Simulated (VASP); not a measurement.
# B15As16 (a cell with a defect) in VASP: further runs

Aim: see how the results for B15As16 (a cell with a defect) move with the level of theory and the settings. Levels: PBE, LDA. Tasks: single point.

Everything below comes from runs of VASP 6.6.1. Logs are shortened: lines on timing, memory, paths and dates and some standing lists are left out, and cuts for length are marked.

## 1. The cell of the first run

The cell holds a defect, 31 atoms: a = 8.330 Å, b = 8.330 Å, c = 8.330 Å, α = 109.47°, β = 109.47°, γ = 109.47°.

## 2. Single point, PBE, collinear spin

The input, INCAR:

```
PREC     = Accurate       # precision mode
ENCUT    = 420            # plane-wave cutoff, eV
EDIFF    = 1E-6           # SCF threshold, eV
ISMEAR   = 0              # smearing method
SIGMA    = 0.01           # smearing width, eV
LREAL    = Auto         
LASPH    = T              # aspherical terms in the spheres
NELM     = 200            # most SCF steps
ALGO     = Normal         # electronic algorithm
ISIF     = 2              # what is computed and relaxed
LWAVE    = F              # write WAVECAR
LCHARG   = F              # write CHGCAR
ISPIN    = 2              # spin polarisation
MAGMOM   = 0.02 -0.01 0.02 -0.01 -0.01 -0.01 0.03 0.03 0.02 0.03 0.03 -0.01 0.03 0.03 -0.01 -0.02 0.02 0.02 -0.02 0.02 -0.16 0.02 0.01 0.02 0.02 0.13 0.13 -0.02 0.01 0.13 0.01 # initial moments
LORBIT   = 11             # projections on sites
NUPDOWN  = 1.0            # fixed moment
GGA      = PE             # functional
NBANDS   = 88             # bands
GGA_COMPAT= F
```

The input, KPOINTS:

```
Automatic mesh
0
Gamma
  1 1 1
  0.25 0.25 0.25
```

The input, POSCAR:

```
B15As16
1.0
   -4.8093418000      4.8093418000     -4.8093418000
    4.8093418000      4.8093418000      4.8093418000
    4.8093418000     -4.8093418000     -4.8093418000
B As
15 16
Direct
   -0.0002003971      0.0000852597      0.7493403296
   -0.0012665359      0.2497658781      0.4991660437
   -0.0002046965      0.4999369463      0.2494841865
    0.0002972275      0.7501628509     -0.0004344412
    0.2494640109     -0.0009984128      0.4991508885
    0.2494675643      0.2497520283      0.2484052260
    0.2499209850      0.5002322096     -0.0001879554
    0.2499274138      0.7504120074      0.7496297964
    0.4996495391      0.0000851941      0.2494897287
    0.4999425830      0.2502050733     -0.0001998607
    0.4999446040      0.7503990034      0.4996114325
    0.7498746171      0.0006022731     -0.0004368289
    0.7501212764      0.2502079757      0.7496336545
    0.7501204565      0.5002318606      0.4996058550
    0.7498745236      0.7501644923      0.2500043009
   -0.0013672493     -0.0010789648     -0.0017798902
    0.0008455099      0.2503148132      0.7496967004
    0.0008399847      0.5002944391      0.4997107014
   -0.0013679613      0.7488178150      0.2483232221
    0.2500250262      0.0011268853      0.7496944626
    0.2423487893      0.2426217558      0.4920278687
    0.2500257493      0.5002992641      0.2505315972
    0.2506748299      0.7499864650     -0.0006143145
    0.5000077891      0.0011143020      0.4997159584
    0.5000125937      0.2503137185      0.2505202507
    0.5001167212      0.5004059917      0.0024353916
    0.5001293410      0.7530066501      0.7498127944
    0.7485439967     -0.0010688818      0.2483287650
    0.7496989519      0.2509638113     -0.0006084121
    0.7527407582      0.5004039034      0.7497991255
    0.7497007012      0.7499915299      0.5003752274
```

Potentials or basis: VASP PAW PBE potentials, release 64 (B, As).

On the command line:

```sh
$ cat potpaw_PBE.64/B/POTCAR potpaw_PBE.64/As/POTCAR > POTCAR
$ mpirun -np 1 vasp_std > vasp.out
```

OUTCAR:

```text
PREC = Accurate
   ENCUT = 420
   EDIFF = 1E-6
   ISMEAR = 0
   LREAL = Auto
   LASPH = T
   NELM = 200
   ISIF = 2
   ISPIN = 2
   LORBIT = 11
   NUPDOWN = 1.0
   GGA = PE

 ion  position               nearest neighbor table
   1  1.000  0.000  0.749-  16 2.08  31 2.08  20 2.08  17 2.08
   2  0.999  0.250  0.499-  21 2.07  17 2.08  18 2.08  28 2.09
   3  1.000  0.500  0.249-  19 2.08  29 2.08  18 2.08  22 2.08
   4  0.000  0.750  1.000-  30 2.07  19 2.08  16 2.08  23 2.09
   5  0.249  0.999  0.499-  21 2.07  20 2.08  24 2.08  19 2.09
   6  0.249  0.250  0.248-  21 2.07  22 2.08  25 2.08  16 2.09
[... 12 lines left out ...]
  19  0.999  0.749  0.248-   3 2.08   4 2.08  15 2.08   5 2.09
  20  0.250  0.001  0.750-   5 2.08  10 2.08   1 2.08   8 2.09
  21  0.242  0.243  0.492-   5 2.07   6 2.07   2 2.07
  22  0.250  0.500  0.251-   6 2.08  11 2.08   3 2.08   7 2.09
  23  0.251  0.750  0.999-   7 2.08   8 2.08   9 2.08   4 2.09
  24  0.500  0.001  0.500-   5 2.08  13 2.08   9 2.08  11 2.09
  25  0.500  0.250  0.251-   6 2.08  14 2.08   9 2.08  10 2.09
  26  0.500  0.500  0.002-  15 2.07   7 2.08  10 2.08
  27  0.500  0.753  0.750-  12 2.07  11 2.08   8 2.08
  28  0.749  0.999  0.248-   9 2.08  12 2.08  15 2.08   2 2.09
  29  0.750  0.251  0.999-  10 2.08  13 2.08   3 2.08  12 2.09
  30  0.753  0.500  0.750-   4 2.07  14 2.08  13 2.08
  31  0.750  0.750  0.500-  11 2.08  14 2.08   1 2.08  15 2.09

  LATTYP: Found a body centered cubic cell.
 ALAT       =     9.6186836000

  Lattice vectors:

 A1 = (  -4.8093418000,   4.8093418000,  -4.8093418000)
 A2 = (   4.8093418000,   4.8093418000,   4.8093418000)
 A3 = (   4.8093418000,  -4.8093418000,  -4.8093418000)

Analysis of symmetry for initial positions (statically):
=====================================================================
 Subroutine PRICEL returns:
 Original cell was already a primitive cell.

 Routine SETGRP: Setting up the symmetry group for a
 body centered cubic supercell.

 Subroutine GETGRP returns: Found  1 space group operations
 (whereof  1 operations were pure point group operations)
 out of a pool of 48 trial point group operations.

The static configuration has the point symmetry C_1 .

Analysis of symmetry for dynamics (positions and initial velocities):
=====================================================================
 Subroutine PRICEL returns:
 Original cell was already a primitive cell.

 Routine SETGRP: Setting up the symmetry group for a
 body centered cubic supercell.

 Subroutine GETGRP returns: Found  1 space group operations
 (whereof  1 operations were pure point group operations)
 out of a pool of 48 trial point group operations.

The dynamic configuration has the point symmetry C_1 .

[... 191 lines left out ...]
  free energy    TOTEN  =      -171.29034703 eV

  energy without entropy =     -171.29034703  energy(sigma->0) =     -171.29034703

 E-fermi :   5.7922     XC(G=0): -10.3947

 val. band max:        5.7426673280   @ k =   0.2500   0.2500   0.2500
 cond. band min:       6.0382848784   @ k =   0.2500   0.2500   0.2500
 fundamental gap:      0.2956175505
 Fermi energy:         5.7744779655

 spin component 1

 k-point     1 :       0.2500    0.2500    0.2500
  band No.  band energies     occupation
      1      -8.5496      1.00000
      2      -8.5495      1.00000
      3      -8.5374      1.00000
      4      -8.1778      1.00000
      5      -6.3665      1.00000
      6      -6.3664      1.00000
[... 66 lines left out ...]
     73       8.3742      0.00000
     74       8.3836      0.00000
 Fermi energy:         5.7921520946

 spin component 2

 k-point     1 :       0.2500    0.2500    0.2500
  band No.  band energies     occupation
      1      -8.5496      1.00000
      2      -8.5098      1.00000
      3      -8.5096      1.00000
      4      -8.1342      1.00000
      5      -6.3619      1.00000
      6      -6.3618      1.00000
[... 66 lines left out ...]
     73       8.3846      0.00000
     74       8.4205      0.00000
 [bands above 74 left out]

------------------------ aborting loop because EDIFF is reached ----------------------------------------

  FORCE on cell =-STRESS in cart. coord.  units (eV):
  Direction    XX          YY          ZZ          XY          YZ          ZX
  --------------------------------------------------------------------------------------
  -------------------------------------------------------------------------------------
  Total        2.5045188      2.4989127      2.4983985      0.1653387     -0.1275686     -0.1490273
  in kB        9.0181603      8.9979744      8.9961227      0.5953441     -0.4593434     -0.5366110
  external PRESSURE =       9.0040858 kB  Pullay stress =       0.0000000 kB

 VOLUME and BASIS-vectors are now :
 -----------------------------------------------------------------------------
  energy-cutoff  :      420.00
  volume of cell :      444.96
      direct lattice vectors                 reciprocal lattice vectors
    -4.809341800  4.809341800 -4.809341800     0.000000000  0.103964330 -0.103964330
     4.809341800  4.809341800  4.809341800     0.103964330  0.103964330  0.000000000
     4.809341800 -4.809341800 -4.809341800     0.103964330  0.000000000 -0.103964330

 POSITION                                       TOTAL-FORCE (eV/Angst)
 -----------------------------------------------------------------------------------
     -1.20413      1.20495     -8.41180        -0.001319      0.000078     -0.000458
     -1.20138      3.60380     -6.00270        -0.002017     -0.002302      0.000660
     -1.20413      6.01287     -3.60384        -0.001592     -0.000103     -0.000446
      8.41361     -1.19803     -1.20089        -0.003244      0.002302     -0.002528
      6.00537      3.60371      1.20420        -0.003453     -0.002418     -0.001252
      1.19603      1.20625     -1.19330        -0.002681     -0.000389     -0.000036
[... 23 lines left out ...]
      2.39247      2.42076     -4.81961         0.019218     -0.024077      0.020269
      2.40787      4.80606     -2.40508         0.011226     -0.014149     -0.001926
 -----------------------------------------------------------------------------------
    total drift:                                0.038349      0.011668      0.035500

  FREE ENERGIE OF THE ION-ELECTRON SYSTEM (eV)
  ---------------------------------------------------
  free  energy   TOTEN  =      -171.2903470257 eV

  energy  without entropy=     -171.2903470257  energy(sigma->0) =     -171.29034703

 total charge

# of ion       s       p       d       tot
------------------------------------------
    1        0.648   1.175   0.000   1.823
    2        0.647   1.169   0.000   1.817
    3        0.648   1.175   0.000   1.823
    4        0.647   1.168   0.000   1.815
    5        0.647   1.169   0.000   1.817
    6        0.647   1.169   0.000   1.817
[... 23 lines left out ...]
   30        1.205   1.575   0.062   2.842
   31        1.168   1.651   0.084   2.904
--------------------------------------------------
tot         28.546  43.650   1.261  73.457

 magnetization (x)

# of ion       s       p       d       tot
------------------------------------------
    1        0.002   0.013   0.000   0.015
    2       -0.000  -0.008   0.000  -0.008
    3        0.002   0.013   0.000   0.015
    4       -0.002  -0.009   0.000  -0.011
    5       -0.000  -0.008   0.000  -0.008
    6       -0.000  -0.008   0.000  -0.008
[... 23 lines left out ...]
   30        0.021   0.173   0.000   0.194
   31        0.001   0.013   0.002   0.016
--------------------------------------------------
tot          0.054   0.540   0.015   0.610
```

It took 6 min on 1 thread of Intel Xeon 8259CL, shared host; peak memory 0.54 GiB.

Results:

- Free energy: -171.2903 eV
- Pressure: 0.9 GPa
- Largest force: 0.041 eV/Å
- Net moment: 1.00 μB per cell
- Site moments: B +0.01, -0.01, +0.03 (each value once); As -0.02, +0.02, -0.24, +0.19 (each value once) μB
- Valence electrons inside the program's atomic spheres: B 1.82, 1.81 (each value once); As 2.90, 2.85, 2.84 (each value once)

Forces in eV/Å, atoms in the order of the input:
```
B   -0.001  0.000  0.000
B   -0.002 -0.002  0.001
B   -0.002  0.000  0.000
B   -0.003  0.002 -0.003
B   -0.003 -0.002 -0.001
B   -0.003  0.000  0.000
B    0.000 -0.001 -0.002
B    0.000  0.001  0.001
B   -0.002  0.000  0.000
B    0.000 -0.001 -0.002
B    0.001  0.001  0.001
B    0.000  0.001 -0.001
B   -0.003  0.001 -0.002
B   -0.003  0.002 -0.002
B    0.000 -0.001 -0.002
As  -0.002 -0.006  0.007
As  -0.006  0.011 -0.002
As  -0.006  0.012 -0.005
As  -0.006 -0.005  0.009
As   0.003  0.007  0.005
As   0.023  0.020 -0.027
As   0.017 -0.003 -0.008
As  -0.010  0.008  0.001
As   0.005  0.008  0.006
As   0.020 -0.005 -0.005
As  -0.021  0.018  0.018
As  -0.021 -0.026 -0.023
As  -0.007 -0.004  0.007
As   0.002  0.004  0.010
As   0.019 -0.024  0.020
As   0.011 -0.014 -0.002
```

Caveat: the k points lie up to 0.92 Å⁻¹ apart; the total moment is fixed, so each spin has its own Fermi level.

(Part 1 of 4 ends here.)
